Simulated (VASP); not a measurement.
# Si (Fd-3m) in VASP: vibrations by perturbation theory with LDA

Aim: the vibrations by perturbation theory of Si with LDA.

Everything below comes from runs of VASP 6.6.1. Logs are shortened: lines on timing, memory, paths and dates and some standing lists are left out, and cuts for length are marked.

### Step 1. The cell of the first run

It takes space group Fd-3m (No. 227, cubic). Conventional cell: a = 5.357 Å, b = 5.357 Å, c = 5.357 Å, α = 90.00°, β = 90.00°, γ = 90.00°. Within 3.1 Å of Si (site symmetry -43m) lie 4 Si at 2.32 Å.

### Step 2. Vibrations by perturbation theory, LDA

File INCAR:

```
SYSTEM = Si
  PREC = Accurate
  ENCUT = 500
  EDIFF = 1E-8
  ISMEAR = 0
  SIGMA = 0.01
  LREAL = .FALSE.
  LASPH = .TRUE.
  NELM = 120
  ALGO = Normal
  ISIF = 2
  LWAVE = .FALSE.
  LCHARG = .FALSE.
  IBRION = 8
  NSW = 1
  GGA_COMPAT = .FALSE.
```

File KPOINTS:

```
regular mesh
0
G
  12 12 12
  0 0 0
```

File POSCAR:

```
Si
1.0
    0.0000000000      2.6783063127      2.6783063127
    2.6783063127      0.0000000000      2.6783063127
    2.6783063127      2.6783063127      0.0000000000
Si
2
Direct
    0.0000000000      0.0000000000      0.0000000000
    0.2500000000      0.2500000000      0.2500000000
```

Potentials or basis: VASP PAW LDA potentials, release 64 (Si).

Run with:

```
> cat potpaw_LDA.64/Si/POTCAR > POTCAR
> mpirun -np 1 vasp_std > vasp.out
```

OUTCAR:

```text
SYSTEM = Si
   PREC = Accurate
   ENCUT = 500
   EDIFF = 1E-8
   ISMEAR = 0
   LREAL = .FALSE.
   LASPH = .TRUE.
   NELM = 120
   ISIF = 2
   IBRION = 8
   NSW = 1

 ion  position               nearest neighbor table
   1  0.000  0.000  0.000-   2 2.32   2 2.32   2 2.32   2 2.32
   2  0.250  0.250  0.250-   1 2.32   1 2.32   1 2.32   1 2.32

  LATTYP: Found a face centered cubic cell.
 ALAT       =     5.3566126254

  Lattice vectors:

 A1 = (   0.0000000000,   2.6783063127,   2.6783063127)
 A2 = (   2.6783063127,   0.0000000000,   2.6783063127)
 A3 = (   2.6783063127,   2.6783063127,   0.0000000000)

Analysis of symmetry for initial positions (statically):
=====================================================================
 Subroutine PRICEL returns:
 Original cell was already a primitive cell.

 Routine SETGRP: Setting up the symmetry group for a
 face centered cubic supercell.

 Subroutine GETGRP returns: Found 48 space group operations
 (whereof 24 operations were pure point group operations)
 out of a pool of 48 trial point group operations.

The static configuration has the point symmetry T_d .
 The point group associated with its full space group is O_h .

Analysis of symmetry for dynamics (positions and initial velocities):
=====================================================================
 Subroutine PRICEL returns:
 Original cell was already a primitive cell.

 Routine SETGRP: Setting up the symmetry group for a
 face centered cubic supercell.

 Subroutine GETGRP returns: Found 48 space group operations
 (whereof 24 operations were pure point group operations)
 out of a pool of 48 trial point group operations.

The dynamic configuration has the point symmetry T_d .
 The point group associated with its full space group is O_h .

 Subroutine INISYM returns: Found 48 space group operations
 (whereof 24 operations are pure point group operations),
 and found     1 'primitive' translations

----------------------------------------------------------------------------------------

                                     Primitive cell

  volume of cell :      38.4247

  direct lattice vectors                    reciprocal lattice vectors
     0.000000000  2.678306313  2.678306313    -0.186685144  0.186685144  0.186685144
     2.678306313  0.000000000  2.678306313     0.186685144 -0.186685144  0.186685144
     2.678306313  2.678306313  0.000000000     0.186685144  0.186685144 -0.186685144

  length of vectors
     3.787697112  3.787697112  3.787697112     0.323348155  0.323348155  0.323348155

  position of ions in fractional coordinates (direct lattice)
     0.000000000  0.000000000  0.000000000
     0.250000000  0.250000000  0.250000000

  ion indices of the primitive-cell ions
   primitive index   ion index
                 1           1
                 2           2

----------------------------------------------------------------------------------------

 KPOINTS: regular mesh

Automatic generation of k-mesh.
 Grid dimensions read from file:
 generate k-points for:   12   12   12

 Generating k-lattice:

  Cartesian coordinates                     Fractional coordinates (reciprocal lattice)
    -0.015557095  0.015557095  0.015557095     0.083333333  0.000000000  0.000000000
     0.015557095 -0.015557095  0.015557095     0.000000000  0.083333333  0.000000000
     0.015557095  0.015557095 -0.015557095     0.000000000  0.000000000  0.083333333

  Length of vectors
     0.026945680  0.026945680  0.026945680

  Shift w.r.t. Gamma in fractional coordinates (k-lattice)
[... 74 lines left out ...]
  Fermi-wavevector in a.u.,A,eV,Ry     =   0.970289  1.833581 12.809359  0.941461
  Thomas-Fermi vector in A             =   2.100412
   LORBIT       =      0    0 simple, 1 ext, 2 COOP (PROOUT), +10 PAW based schemes
   GGA     = CA    functional components
   LHFCALC =     F    Hartree Fock is set to
   AEXX    =    0.0000 exact exchange contribution
   IVDW    =     0    specifies the selected vdW correction
   LEPSILON=     F    determine dielectric tensor
   LRPA    =     F    only Hartree local field effects (RPA)
 non-spin polarized calculation
 Gauss-broadening in eV      SIGMA  =   0.01
  energy-cutoff  :      500.00
  volume of cell :       38.42
 maximum number of plane-waves:       992
   NGX = 13   NGY = 13   NGZ = 13

--------------------------------------- Ionic step        1  -------------------------------------------

 number of electron       8.0000000 magnetization

 Free energy of the ion-electron system (eV)
  ---------------------------------------------------
  ext. energy  EPLUGINS =         0.00000000
  ---------------------------------------------------
  free energy    TOTEN  =       -11.91155894 eV

  energy without entropy =      -11.91155894  energy(sigma->0) =      -11.91155894

 E-fermi :   6.2465     XC(G=0):  -9.7615

 val. band max:        6.1978068238   @ k =   0.0000   0.0000   0.0000
 cond. band min:       6.5949582819   @ k =   0.4167   0.4167   0.0000
 fundamental gap:      0.3971514581
 Fermi energy:         6.2465187803

 k-point     1 :       0.0000    0.0000    0.0000
  band No.  band energies     occupation
      1      -6.0455      2.00000
      2       6.1978      2.00000
      3       6.1978      2.00000
      4       6.1978      2.00000
      5       8.7389      0.00000
      6       8.7389      0.00000
      7       8.7389      0.00000
      8       9.8852      0.00000
[... 243 lines left out ...]
 k-point    24 :      -0.4167    0.1667    0.0000
  band No.  band energies     occupation
      1      -3.3209      2.00000
      2      -0.7521      2.00000
      3       3.0950      2.00000
      4       4.5500      2.00000
      5       8.3172      0.00000
      6      10.2792      0.00000
      7      10.5701      0.00000
      8      14.2337      0.00000

 [... further k-points ...]

------------------------ aborting loop because EDIFF is reached ----------------------------------------

  FORCE on cell =-STRESS in cart. coord.  units (eV):
  Direction    XX          YY          ZZ          XY          YZ          ZX
  --------------------------------------------------------------------------------------
  -------------------------------------------------------------------------------------
  Total        0.6309153      0.6309153      0.6309153      0.0000000      0.0000000      0.0000000
  in kB       26.3069755     26.3069755     26.3069755      0.0000000      0.0000000      0.0000000
  external PRESSURE =      26.3069755 kB  Pullay stress =       0.0000000 kB

 VOLUME and BASIS-vectors are now :
 -----------------------------------------------------------------------------
  energy-cutoff  :      500.00
  volume of cell :       38.42
      direct lattice vectors                 reciprocal lattice vectors
     0.000000000  2.678306313  2.678306313    -0.186685144  0.186685144  0.186685144
     2.678306313  0.000000000  2.678306313     0.186685144 -0.186685144  0.186685144
     2.678306313  2.678306313  0.000000000     0.186685144  0.186685144 -0.186685144

 POSITION                                       TOTAL-FORCE (eV/Angst)
 -----------------------------------------------------------------------------------
      0.00000      0.00000      0.00000         0.000000      0.000000      0.000000
      1.33915      1.33915      1.33915        -0.000000     -0.000000     -0.000000
 -----------------------------------------------------------------------------------
    total drift:                                0.000000      0.000000     -0.000000

  FREE ENERGIE OF THE ION-ELECTRON SYSTEM (eV)
  ---------------------------------------------------
  free  energy   TOTEN  =       -11.9115589424 eV

  energy  without entropy=      -11.9115589424  energy(sigma->0) =      -11.91155894

[... ionic steps 2 to 3 ...]

--------------------------------------- Ionic step        4  -------------------------------------------

 Free energy of the ion-electron system (eV)
  ---------------------------------------------------
  ---------------------------------------------------
  free energy    TOTEN  =        -0.01781451 eV

  energy without entropy =       -0.01781451

------------------------ aborting loop because EDIFF is reached ----------------------------------------

 INTERNAL STRAIN TENSOR  FOR ION    1  DIRECTION 1   (eV/Angst):
 -----------------------------------------------------------------------------
    -0.00700  0.00000  0.00000
     0.00000  0.00423 10.81298
     0.00000 10.81298  0.00423

 INTERNAL STRAIN TENSOR FOR ION    2 for displacements in x,y,z  (eV/Angst):
          X           Y           Z          XY          YZ          ZX
  --------------------------------------------------------------------------------
  x     0.00000    -0.00000    -0.00000     0.00000   -10.81298     0.00000
  y    -0.00000     0.00000    -0.00000     0.00000     0.00000   -10.81298
  z    -0.00000    -0.00000     0.00000   -10.81298     0.00000     0.00000

 SECOND DERIVATIVES (NOT SYMMETRIZED)
 ------------------------------------
               1X          1Y          1Z          2X          2Y          2Z
  1X   -14.294388    0.000000    0.000000   14.294388    0.000000    0.000000
  1Y     0.000000  -14.294388    0.000000    0.000000   14.294388    0.000000
  1Z     0.000000    0.000000  -14.294388    0.000000    0.000000   14.294388
  2X    14.294388    0.000000    0.000000  -14.294388    0.000000    0.000000
  2Y     0.000000   14.294388    0.000000    0.000000  -14.294388    0.000000
  2Z     0.000000    0.000000   14.294388    0.000000    0.000000  -14.294388

 Eigenvectors and eigenvalues of the dynamical matrix
 ----------------------------------------------------

   1 f  =   15.772891 THz    99.103995 2PiTHz  526.126999 cm-1    65.231405 meV
             X         Y         Z           dx          dy          dz
      0.000000  0.000000  0.000000     0.000000   -0.707107    0.000000
      1.339153  1.339153  1.339153     0.000000    0.707107    0.000000
[... 21 lines left out ...]
   6 f  =    0.000000 THz     0.000000 2PiTHz    0.000000 cm-1     0.000000 meV
             X         Y         Z           dx          dy          dz
      0.000000  0.000000  0.000000     0.000000    0.000000    0.707107
      1.339153  1.339153  1.339153     0.000000    0.000000    0.707107

--------------------------------------------------------------------------------------------------------

 ELASTIC MODULI CONTR FROM IONIC RELAXATION (kBar)
 Direction    XX          YY          ZZ          XY          YZ          ZX
 --------------------------------------------------------------------------------
 XX          -0.0000     -0.0000     -0.0000     -0.0000      0.0000     -0.0000
 YY          -0.0000     -0.0000     -0.0000     -0.0000     -0.0000      0.0000
 ZZ          -0.0000     -0.0000     -0.0000      0.0000     -0.0000     -0.0000
 XY          -0.0000     -0.0000      0.0000   -341.0556      0.0000      0.0000
 YZ           0.0000     -0.0000     -0.0000      0.0000   -341.0556      0.0000
 ZX          -0.0000      0.0000     -0.0000      0.0000      0.0000   -341.0556
 --------------------------------------------------------------------------------
```

Wall time 1.9 min (1 thread of Intel Xeon (Emerald Rapids), shared host); peak memory 0.27 GiB.

What came out:

* Highest phonon frequency at Γ: 526 cm⁻¹

Phonon frequencies in cm⁻¹ (negative: imaginary):
```
              q point        frequencies
(0.000, 0.000, 0.000)  0 0 0 526 526 526
```

Caveat: the cell stands under pressure or tension, which shifts response properties.
